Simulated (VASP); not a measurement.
A run of VASP 6.6.1 is set up as follows.

Contents of INCAR:

```
ALGO = Normal
EDIFF = 1E-6
ENCUT = 520
GGA = PE
ISIF = 2
ISMEAR = 0
LASPH = True
LCHARG = False
LREAL = False
LWAVE = False
NBANDS = 30
NELM = 80
PREC = Accurate
SIGMA = 0.02
```

The input KPOINTS:

```
k-points
0
Gamma
  10 6 6
```

File POSCAR:

```
BF
1.0
    3.1357434435      0.0000000000      0.0000000000
    0.0000000000      3.5498797752      4.5102739464
    0.0000000000     -3.5498797752      4.5102739464
B F
4 4
Direct
    0.5000000000      0.7688005600      0.3636457758
    0.5000000000      0.3636457758      0.7688005600
    0.0000000000      0.8983737244      0.3296054378
    0.0000000000      0.3296054378      0.8983737244
    0.0000000000      0.4836292566      0.0601461504
    0.0000000000      0.0601461504      0.4836292566
    0.5000000000      0.5107944947      0.5107944947
    0.0000000000      0.0571413302      0.0571413302
```

Potentials or basis: VASP PAW PBE potentials, release 64 (B, F).

Command:

```sh
$ cat potpaw_PBE.64/B/POTCAR potpaw_PBE.64/F/POTCAR > POTCAR
$ mpirun -np 1 vasp_std > vasp.out
```

Question: What does it give for the largest force?

Answer: 0.194 eV/Å.

Question: Estimate the pressure.

Answer: 0.1 GPa.

Question: Predict the band gap on the k mesh.

Answer: 0.64 eV (least direct gap 0.74 eV).

Forces in eV/Å, atoms in the order of the input:
```
B    0.000  0.055 -0.005
B    0.000 -0.055 -0.005
B    0.000 -0.046 -0.179
B    0.000  0.046 -0.179
F    0.000 -0.002  0.194
F    0.000  0.002  0.194
F    0.000  0.000 -0.008
F    0.000  0.000 -0.010
```

A k mesh can miss the band edges.

Time and hardware: the PBE single point behind this (8 atoms in its input) took 1.9 min of wall time on one MPI rank of Intel Xeon Platinum 8488C (Sapphire Rapids). The host was shared with other jobs.
